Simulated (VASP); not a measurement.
Input of a VASP 6.6.1 run:

INCAR

```
SYSTEM = W2AuN3
  ALGO = Normal
  EDIFF = 1E-6
  ENCUT = 520
  GGA = PE
  ISIF = 2
  ISMEAR = 0
  LASPH = .True.
  LCHARG = .False.
  LREAL = .False.
  LWAVE = .False.
  NBANDS = 36
  NELM = 80
  PREC = Accurate
  SIGMA = 0.1
```

The input KPOINTS:

```
k-points
0
Gamma
  12 12 4
  0 0 0
```

The input POSCAR:

```
W2AuN3
1.0
    2.9025321178      0.0000000000      0.0000000000
   -1.4512660589      2.5136665493      0.0000000000
    0.0000000000      0.0000000000      9.8458142752
W Au N
2 1 3
Direct
    0.3333333333      0.6666666667      0.9332001327
    0.3333333333      0.6666666667      0.2275931340
    0.0000000000      0.0000000000      0.5915249768
    0.6666666667      0.3333333333      0.3477674346
    0.6666666667      0.3333333333      0.0869949417
    0.0000000000      0.0000000000      0.8129203904
```

Potentials or basis: VASP PAW PBE potentials, release 64 (W_sv, Au, N).

Command:

```sh
$ cat potpaw_PBE.64/W_sv/POTCAR potpaw_PBE.64/Au/POTCAR potpaw_PBE.64/N/POTCAR > POTCAR
$ mpirun -np 1 vasp_std > vasp.out
```

Estimate the band gap on the k mesh.

zero (bands 27 and 28 overlap by 1.00 eV).

Predict the largest force.

0.130 eV/Å.

Estimate the pressure.

1.0 GPa.

Forces on the atoms (eV/Å):
```
W    0.000  0.000  0.030
W    0.000  0.000 -0.025
Au   0.000  0.000 -0.003
N    0.000  0.000  0.130
N    0.000  0.000 -0.030
N    0.000  0.000 -0.102
```

Caveat: spin-orbit coupling is left out, which moves the levels of the heavy elements.

Run time: the PBE single point behind this (6 atoms in its input) took 2 min of wall time on one MPI rank of AMD EPYC 9R45 (Zen 5). The host was shared with other jobs.
